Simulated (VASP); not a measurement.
Write the native input for VASP 6.6.1 that does the following.

```yaml
Task: single point
Functional: LDA
Potentials_or_basis: VASP PAW LDA potentials, release 64 (Hf_pv, O)
Cutoff: 600 eV
k_mesh: 8 × 8 × 8
Occupations: gaussian, width 0.02 eV
Spin: no spin polarisation
Dipole_correction: no
Further_INCAR_settings: ALGO = Normal; EDIFF = 1e-06; NBANDS = 18
```

The structure of HfO2 lies in POSCAR:

```
HfO2
1.0
    0.0000000000      2.5008846583      2.5008846583
    2.5008846583      0.0000000000      2.5008846583
    2.5008846583      2.5008846583      0.0000000000
Hf O
1 2
Direct
    0.0000000000      0.0000000000      0.0000000000
    0.2500000000      0.2500000000      0.2500000000
    0.7500000000      0.7500000000      0.7500000000
```

These files were run (other wordings do the same):

INCAR

```
ALGO = Normal ; EDIFF = 1E-6
ENCUT = 600 ; GGA = CA
GGA_COMPAT = False ; ISIF = 2
ISMEAR = 0 ; LASPH = True
LCHARG = False ; LREAL = False
LWAVE = False ; NBANDS = 18
NELM = 120 ; PREC = Accurate
SIGMA = 0.02
```

KPOINTS

```
k-points
0
Gamma
  8 8 8
```

Potentials or basis: VASP PAW LDA potentials, release 64 (Hf_pv, O).

Run with:

```sh
$ cat potpaw_LDA.64/Hf_pv/POTCAR potpaw_LDA.64/O/POTCAR > POTCAR
$ mpirun -np 1 vasp_std > vasp.out
```

It gave:

```yaml
Pressure: -3.6 GPa
Band_gap_on_the_k_mesh: 3.70 eV
```

Caveat: the cell stands under tension; spin-orbit coupling is left out, which moves the levels of the heavy elements.

Wall time 11 s on 1 thread of Intel Xeon 8481C (shared host), peak memory 0.15 GiB.
